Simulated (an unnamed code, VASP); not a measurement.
## Two plane-wave programs on KCu3C

```
CELL_PARAMETERS angstrom
4.15763 0.00000 0.00000
0.00000 4.15763 0.00000
0.00000 0.00000 4.15763
ATOMIC_POSITIONS crystal
K 0.00000 0.00000 0.00000
Cu 0.50000 0.00000 0.50000
Cu 0.00000 0.50000 0.50000
Cu 0.50000 0.50000 0.00000
C 0.50000 0.50000 0.50000
```

Change from the starting cell: species swapped into the Dy3PbC type (Pm-3m, No. 221).

Alike in both runs: functional PBE; k mesh 8 × 8 × 8; occupations gaussian, width 0.02 eV; no spin polarisation.

The unnamed code relaxed the structure, and its values are those at the end. VASP's run is a single point on that final structure, the one shown.

|  | VASP | unnamed code |
| --- | --- | --- |
| version | VASP 6.6.1 | unnamed code |
| potentials or method | VASP PAW PBE potentials, release 64 (K_sv, Cu, C) | scalar-relativistic, plane waves, PAW |
| plane-wave cutoff (eV) | 520 | 420 |
| valence electrons in the cell | 46 | 70 |

```tsv
	VASP	unnamed code	unnamed code less VASP
gap on the k mesh at the Fermi level (eV)	none	none	-
pressure (GPa)	0.4	0.0	-0.43
```

A gap of «none» marks a metal or a gap that the smearing closes. VASP's potentials hold 46 valence electrons a cell and the unnamed code's 70, so a difference there can come from the potentials and not from the codes.

Time and hardware:

|  | unnamed code | VASP |
| --- | --- | --- |
| wall time | 22 s | not given |
| run on | 1 thread | 1 core |
| processor | Arm Neoverse V1 | Intel Xeon 6975P-C (Granite Rapids) |
| launch command | `dft run input.yaml --threads 1 --pin off --max-ram 2048MiB --backend cpu --events-out ev --progress --plain --runs-dir out` | `mpirun -np 1 vasp_std > vasp.out` |

Each run was timed once on a host shared with other jobs, which can slow it. The unnamed code's time covers its whole relaxation, of 3 steps. The unnamed code was a development build. These times show the scale of the cost.
